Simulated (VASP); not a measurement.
Write the native input for VASP 6.6.1 that does the following.

```yaml
Task: single point
Functional: PBE
Potentials_or_basis: VASP PAW PBE potentials, release 64 (Sn_d, Bi_d, O)
Cutoff: 600 eV
k_mesh: 5 × 5 × 4
Occupations: gaussian, width 0.2 eV
Spin: no spin polarisation
Dipole_correction: no
Further_INCAR_settings: ALGO = Normal; EDIFF = 1e-06; NBANDS = 28
```

The structure of SnBiO2 lies in POSCAR:

```
SnBiO2
1.0
    3.6870300829      0.0000000000      0.0000000000
    0.0000000000      3.6870300829      0.0000000000
    0.0000000000      0.0000000000      6.3208928318
Sn Bi O
1 1 2
Direct
    0.0000000000      0.0000000000      0.8188525115
    0.0000000000      0.0000000000      0.3000386818
    0.0000000000      0.5000000000      0.6711675934
    0.5000000000      0.0000000000      0.6711675934
```

The cell was generated, and may not be a known phase.

The input as run:

INCAR

```
ALGO = Normal ; EDIFF = 1E-6
ENCUT = 600 ; GGA = PE
GGA_COMPAT = F ; ISIF = 2
ISMEAR = 0 ; LASPH = T
LCHARG = T ; LELF = T
LREAL = F ; LVHAR = T
LWAVE = F ; NBANDS = 28
NELM = 120 ; PREC = Accurate
SIGMA = 0.2
```

KPOINTS

```
k-points
0
Gamma
  5 5 4
```

Potentials or basis: VASP PAW PBE potentials, release 64 (Sn_d, Bi_d, O).

The run is started by

```bash
$ cat potpaw_PBE.64/Sn_d/POTCAR potpaw_PBE.64/Bi_d/POTCAR potpaw_PBE.64/O/POTCAR > POTCAR
$ mpirun -np 1 vasp_std > vasp.out
```

Results of the run:

```yaml
Pressure: 0.1 GPa
Largest_force: 0.156 eV/Å
Band_gap_on_the_k_mesh: zero (an odd number of electrons rules out a gap without spin polarisation)
```

Caveat: spin-orbit coupling is left out, which moves the levels of the heavy elements; an odd number of electrons without spin polarisation forces a metal; a magnetic or distorted state may lie lower.

Run time: 65 s on 1 thread of Intel Xeon 8481C, on a shared host, peak memory 0.23 GiB.
